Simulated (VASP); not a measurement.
# Ca2Si3N3 (R32) in VASP: settings compared

The runs below take Ca2Si3N3 through single point, with PBE, r2SCAN.

Everything below comes from runs of VASP 6.6.1. Logs are shortened: lines on timing, memory, paths and dates and some standing lists are left out, and cuts for length are marked.

## Step 1: The cell of the first run

The structure is trigonal, space group R32 (No. 155). The conventional cell has a = 7.290 Å, b = 7.290 Å, c = 8.613 Å, α = 90.00°, β = 90.00°, γ = 120.00°. Within 3.7 Å of Ca (site symmetry 3) lie 6 N at 2.79 to 2.83 Å and 6 Si at 3.05 to 3.08 Å and 1 Ca at 3.19 Å. Within 2.5 Å of Si (site symmetry 2) lie 2 N at 1.80 Å and 2 Si at 2.43 Å. N (site symmetry 2) has 2 Si at 1.80 Å within 2.4 Å.

## Step 2: Single point, PBE (16.52 Å³/atom)

The input, INCAR:

```
SYSTEM = Ca2Si3N3
  ALGO = Fast
  EDIFF = 1E-6
  ENCUT = 520
  GGA = PE
  ISIF = 2
  ISMEAR = 0
  LASPH = .True.
  LCHARG = .False.
  LREAL = .False.
  LWAVE = .False.
  NBANDS = 34
  NELM = 80
  PREC = Accurate
  SIGMA = 0.1
```

The input, KPOINTS:

```
k-points
0
Gamma
  6 6 6
  0 0 0
```

The input, POSCAR:

```
Ca2Si3N3
1.0
    3.6447927627      2.1043220827      2.8710049112
   -3.6447927627      2.1043220827      2.8710049112
    0.0000000000     -4.2086441654      2.8710049112
Ca Si N
2 3 3
Direct
    0.8149983708      0.8149983708      0.8149983708
    0.1850016292      0.1850016292      0.1850016292
    0.3076527287      0.5000000000      0.6923472713
    0.6923472713      0.3076527287      0.5000000000
    0.5000000000      0.6923472713      0.3076527287
    0.6795274855      0.0000000000      0.3204725145
    0.3204725145      0.6795274855      0.0000000000
    0.0000000000      0.3204725145      0.6795274855
```

Potentials or basis: VASP PAW PBE potentials, release 64 (Ca_sv, Si, N).

Started as:

```sh
$ cat potpaw_PBE.64/Ca_sv/POTCAR potpaw_PBE.64/Si/POTCAR potpaw_PBE.64/N/POTCAR > POTCAR
$ mpirun -np 1 vasp_std > vasp.out
```

OUTCAR:

```text
SYSTEM = Ca2Si3N3
   EDIFF = 1E-6
   ENCUT = 520
   GGA = PE
   ISIF = 2
   ISMEAR = 0
   LASPH = .True.
   LREAL = .False.
   NELM = 80
   PREC = Accurate

 ion  position               nearest neighbor table
   1  0.815  0.815  0.815-   4 3.05   3 3.05   5 3.05   3 3.08   4 3.08   5 3.08
   2  0.185  0.185  0.185-   4 3.05   5 3.05   3 3.05   5 3.08   4 3.08   3 3.08
   3  0.308  0.500  0.692-   7 1.80   8 1.80   4 2.43   5 2.43   1 3.05   2 3.05   1 3.08   2 3.08

   4  0.692  0.308  0.500-   6 1.80   8 1.80   3 2.43   5 2.43   1 3.05   2 3.05   2 3.08   1 3.08

   5  0.500  0.692  0.308-   7 1.80   6 1.80   4 2.43   3 2.43   2 3.05   1 3.05   2 3.08   1 3.08

   6  0.680  0.000  0.320-   4 1.80   5 1.80
   7  0.320  0.680  0.000-   3 1.80   5 1.80
   8  0.000  0.320  0.680-   4 1.80   3 1.80

  LATTYP: Found a trigonal (rhomboedric) cell.
 ALAT       =     5.0946398215
 COS(alpha) =    -0.0236434315

  Lattice vectors:

 A1 = (   3.6447927627,   2.1043220827,   2.8710049112)
 A2 = (  -3.6447927627,   2.1043220827,   2.8710049112)
 A3 = (   0.0000000000,  -4.2086441654,   2.8710049112)

Analysis of symmetry for initial positions (statically):
=====================================================================
 Subroutine PRICEL returns:
 Original cell was already a primitive cell.

 Routine SETGRP: Setting up the symmetry group for a
 trigonal (rhombohedral) supercell.

 Subroutine GETGRP returns: Found  6 space group operations
 (whereof  6 operations were pure point group operations)
 out of a pool of 12 trial point group operations.

The static configuration has the point symmetry D_3 .

Analysis of symmetry for dynamics (positions and initial velocities):
=====================================================================
 Subroutine PRICEL returns:
 Original cell was already a primitive cell.

 Routine SETGRP: Setting up the symmetry group for a
 trigonal (rhombohedral) supercell.

 Subroutine GETGRP returns: Found  6 space group operations
 (whereof  6 operations were pure point group operations)
 out of a pool of 12 trial point group operations.

The dynamic configuration has the point symmetry D_3 .

 Subroutine INISYM returns: Found  6 space group operations
 (whereof  6 operations are pure point group operations),
[... 104 lines left out ...]
   LSORBIT =      F    spin-orbit coupling
   LASPH  =      T    aspherical Exc in radial PAW
   ENCUT  =  520.0 eV  38.22 Ry    6.18 a.u.   9.47  9.47  9.47*2*pi/ulx,y,z
   NELM   =     80;   NELMIN=  2; NELMDL= -5     # of ELM steps
   EDIFF  = 0.1E-05   stopping-criterion for ELM
   LREAL  =      F    real-space projection
[... 7 lines left out ...]
   TEBEG  =    0.0;   TEEND  =   0.0 temperature during run
   PSTRESS=    0.0 pullay stress
   NELECT =      47.0000    total number of electrons
   NUPDOWN=      -1.0000    fix difference up-down
   EMIN   =  10.00;   EMAX   =-10.00  energy-range for DOS
   EFERMI =   0.00;   METHOD = LEGACY
   ISMEAR =     0;   SIGMA  =   0.10  broadening in eV -4-tet -1-fermi 0-gaus
   EFERMI_NEDOS =   21; number of points for ismear=-14 and -15
   IALGO  =     68    algorithm
   IMIX   =      4    mixing-type and parameters
     AMIX     =   0.40;   BMIX     =  1.00
     AMIX_MAG =   1.60;   BMIX_MAG =  1.00
  volume/ion in A,a.u.               =      16.52       111.45
  Fermi-wavevector in a.u.,A,eV,Ry     =   1.159981  2.192045 18.307385  1.345555
  Thomas-Fermi vector in A             =   2.296568
   LORBIT       =      0    0 simple, 1 ext, 2 COOP (PROOUT), +10 PAW based schemes
   GGA     = PE    functional components
   LHFCALC =     F    Hartree Fock is set to
   AEXX    =    0.0000 exact exchange contribution
   IVDW    =     0    specifies the selected vdW correction
   LEPSILON=     F    determine dielectric tensor
   LRPA    =     F    only Hartree local field effects (RPA)
 non-spin polarized calculation
 RMM-DIIS sequential band-by-band and
 Gauss-broadening in eV      SIGMA  =   0.10
  energy-cutoff  :      520.00
  volume of cell :      132.12
 maximum number of plane-waves:      3593
 NGX is ok and might be reduce to    40

 number of electron      46.9999999 magnetization

 Free energy of the ion-electron system (eV)
  ---------------------------------------------------
  ext. energy  EPLUGINS =         0.00000000
  ---------------------------------------------------
  free energy    TOTEN  =       -49.43303505 eV

  energy without entropy =      -49.41337512  energy(sigma->0) =      -49.42320509

 E-fermi :   5.8505     XC(G=0):  -9.6558

 val. band max:        5.8408116539   @ k =   0.5000   0.3333   0.1667
 cond. band min:       5.8606488496   @ k =  -0.3333   0.5000   0.1667
 fundamental gap:      0.0198371957
 Fermi energy:         5.8505192020

 k-point     1 :       0.0000    0.0000    0.0000
  band No.  band energies     occupation
      1     -36.0378      2.00000
      2     -36.0060      2.00000
      3     -17.1807      2.00000
      4     -17.0747      2.00000
      5     -17.0747      2.00000
      6     -17.0632      2.00000
[... 877 lines left out ...]
     33       9.4960      0.00000
     34       9.9133      0.00000

 [... further k-points ...]

------------------------ aborting loop because EDIFF is reached ----------------------------------------

  FORCE on cell =-STRESS in cart. coord.  units (eV):
  Direction    XX          YY          ZZ          XY          YZ          ZX
  --------------------------------------------------------------------------------------
  -------------------------------------------------------------------------------------
  Total       -5.3253627     -5.3253627     -5.2844368      0.0000000      0.0000000      0.0000000
  in kB      -64.5787357    -64.5787357    -64.0824414      0.0000000      0.0000000      0.0000000
  external PRESSURE =     -64.4133043 kB  Pullay stress =       0.0000000 kB

 VOLUME and BASIS-vectors are now :
 -----------------------------------------------------------------------------
  energy-cutoff  :      520.00
  volume of cell :      132.12
      direct lattice vectors                 reciprocal lattice vectors
     3.644792763  2.104322083  2.871004911     0.137182011  0.079202071  0.116103366
    -3.644792763  2.104322083  2.871004911    -0.137182011  0.079202071  0.116103366
     0.000000000 -4.208644165  2.871004911     0.000000000 -0.158404142  0.116103366

 POSITION                                       TOTAL-FORCE (eV/Angst)
 -----------------------------------------------------------------------------------
      0.00000      0.00000      7.01959        -0.000000     -0.000000      0.001208
      0.00000      0.00000      1.59342        -0.000000     -0.000000     -0.001208
     -0.70107     -1.21428      4.30651         0.005220      0.009042      0.000000
      1.40213      0.00000      4.30651        -0.010440     -0.000000      0.000000
     -0.70107      1.21428      4.30651         0.005220     -0.009042      0.000000
      2.47674      0.08119      2.87100        -0.002628     -0.004551      0.000000
     -1.30868      2.10432      2.87100         0.005256     -0.000000      0.000000
     -1.16806     -2.18551      2.87100        -0.002628      0.004551      0.000000
 -----------------------------------------------------------------------------------
    total drift:                               -0.000000     -0.000000      0.000000

  FREE ENERGIE OF THE ION-ELECTRON SYSTEM (eV)
  ---------------------------------------------------
  free  energy   TOTEN  =       -49.4330350496 eV

  energy  without entropy=      -49.4133751224  energy(sigma->0) =      -49.42320509
```

OSZICAR:

```text
N       E                     dE             d eps       ncg     rms          rms(c)
DAV:   1     0.357253419704E+03    0.35725E+03   -0.21962E+04  2176   0.127E+03
DAV:   2    -0.239731139208E+02   -0.38123E+03   -0.36509E+03  2616   0.340E+02
DAV:   3    -0.544609598593E+02   -0.30488E+02   -0.30012E+02  3400   0.864E+01
[... 12 lines left out ...]
RMM:  16    -0.494330165933E+02   -0.21262E-04   -0.21435E-04  3879   0.442E-02    0.795E-03
RMM:  17    -0.494330272085E+02   -0.10615E-04   -0.94293E-05  3690   0.278E-02    0.131E-02
RMM:  18    -0.494330323743E+02   -0.51658E-05   -0.40472E-05  3577   0.185E-02    0.126E-02
RMM:  19    -0.494330341617E+02   -0.17874E-05   -0.14958E-05  3283   0.127E-02    0.939E-03
RMM:  20    -0.494330350496E+02   -0.88798E-06   -0.64258E-06  2950   0.876E-03
   1 F= -.49433035E+02 E0= -.49423205E+02  d E =-.196599E-01
```

Run time: 5.5 min. Hardware: 1 thread of Oxide Virtual Turin-like, shared host; peak memory 0.27 GiB.

Results:

- Free energy: -49.4330 eV
- Pressure: -6.4 GPa
- Largest force: 0.010 eV/Å
- Band gap on the k mesh: zero (an odd number of electrons rules out a gap without spin polarisation)

Forces in eV/Å, atoms in the order of the input:
```
Ca   0.000  0.000  0.001
Ca   0.000  0.000 -0.001
Si   0.005  0.009  0.000
Si  -0.010  0.000  0.000
Si   0.005 -0.009  0.000
N   -0.003 -0.005  0.000
N    0.005  0.000  0.000
N   -0.003  0.005  0.000
```

Caveat: the cell stands under tension; an odd number of electrons without spin polarisation forces a metal; a magnetic or distorted state may lie lower.

## Step 3: Single point, r2SCAN

This run uses another cell than the first one, of 15.01 Å³/atom.

The input, POSCAR:

```
Ca2Si3N3
1.0
    3.5096182580      2.0262790460      2.8149272087
   -3.5096182580      2.0262790460      2.8149272087
    0.0000000000     -4.0525580920      2.8149272087
Ca Si N
2 3 3
Direct
    0.8198506772      0.8198506772      0.8198506772
    0.1801493228      0.1801493228      0.1801493228
    0.3067399247      0.5000000000      0.6932600753
    0.6932600753      0.3067399247      0.5000000000
    0.5000000000      0.6932600753      0.3067399247
    0.6925986891      0.0000000000      0.3074013109
    0.3074013109      0.6925986891      0.0000000000
    0.0000000000      0.3074013109      0.6925986891
```

The input, INCAR.step1:

```
ALGO     = Normal         # electronic algorithm
EDIFF    = 1E-4           # SCF threshold, eV
ENCUT    = 520            # plane-wave cutoff, eV
GGA      = PE             # functional
ISMEAR   = 0              # smearing method
LASPH    = True           # aspherical terms in the spheres
LCHARG   = False          # write CHGCAR
LREAL    = False          # projectors in reciprocal space
LWAVE    = True           # write WAVECAR
NBANDS   = 34             # bands
NELM     = 80             # most SCF steps
PREC     = Accurate       # precision mode
SIGMA    = 0.1            # smearing width, eV
```

The input, INCAR.step2:

```
ALGO     = Normal         # electronic algorithm
EDIFF    = 1E-6           # SCF threshold, eV
ENCUT    = 520            # plane-wave cutoff, eV
ISIF     = 2              # what is computed and relaxed
ISMEAR   = 0              # smearing method
ISTART   = 1            
LASPH    = True           # aspherical terms in the spheres
LCHARG   = False          # write CHGCAR
LMIXTAU  = True         
LREAL    = False          # projectors in reciprocal space
LWAVE    = False          # write WAVECAR
METAGGA  = R2SCAN         # meta-GGA
NBANDS   = 34             # bands
NELM     = 80             # most SCF steps
PREC     = Accurate       # precision mode
SIGMA    = 0.1            # smearing width, eV
```

The input, KPOINTS:

```
k-points
0
Gamma
  6 6 6
```

Potentials or basis: VASP PAW PBE potentials, release 64 (Ca_sv, Si, N).

Started as:

```sh
$ cat potpaw_PBE.64/Ca_sv/POTCAR potpaw_PBE.64/Si/POTCAR potpaw_PBE.64/N/POTCAR > POTCAR
$ cp INCAR.step1 INCAR
$ mpirun -np 1 vasp_std > vasp.out
$ cp INCAR.step2 INCAR
$ mpirun -np 1 vasp_std > vasp.out
```

It took 7.5 min on 1 thread of Oxide Virtual Turin-like, shared host; peak memory 0.29 GiB.

The run converged. Its results:

* Free energy: -73.4299 eV
* Pressure: -2.6 GPa
* Largest force: 0.174 eV/Å
* Band gap on the k mesh: zero (an odd number of electrons rules out a gap without spin polarisation)

Forces on the atoms (eV/Å):
```
Ca   0.000  0.000  0.034
Ca   0.000  0.000 -0.034
Si  -0.009 -0.015  0.000
Si   0.018  0.000  0.000
Si  -0.009  0.015  0.000
N   -0.087 -0.150  0.000
N    0.174  0.000  0.000
N   -0.087  0.150  0.000
```

Stress tensor (GPa, compression positive):
```
-2.32  0.00  0.00
 0.00 -2.32  0.00
 0.00  0.00 -3.06
```

Levels at points of the mesh, in eV from the Fermi level:
| k point | band 22 | band 23 | band 24 | band 25 | band 26 | band 27 |
| --- | --- | --- | --- | --- | --- | --- |
| (0.00, 0.00, 0.00) | -2.72 | -2.71 | 0.07 | 0.28 | 2.59 | 2.75 |
| (0.50, 0.00, 0.00) | -2.64 | -1.84 | -0.32 | 0.95 | 2.38 | 2.66 |
| (0.50, 0.50, 0.00) | -1.87 | -1.58 | -0.04 | 1.01 | 2.09 | 2.20 |
| (0.50, 0.50, 0.50) | -1.18 | -1.18 | -0.56 | 1.59 | 1.59 | 2.39 |

Caveat: the PAW data sets were made with another functional, which shifts forces and pressure a little; an odd number of electrons without spin polarisation forces a metal; a magnetic or distorted state may lie lower.

The gap in the log of VASP goes by the Fermi energy; the results here count the filled bands.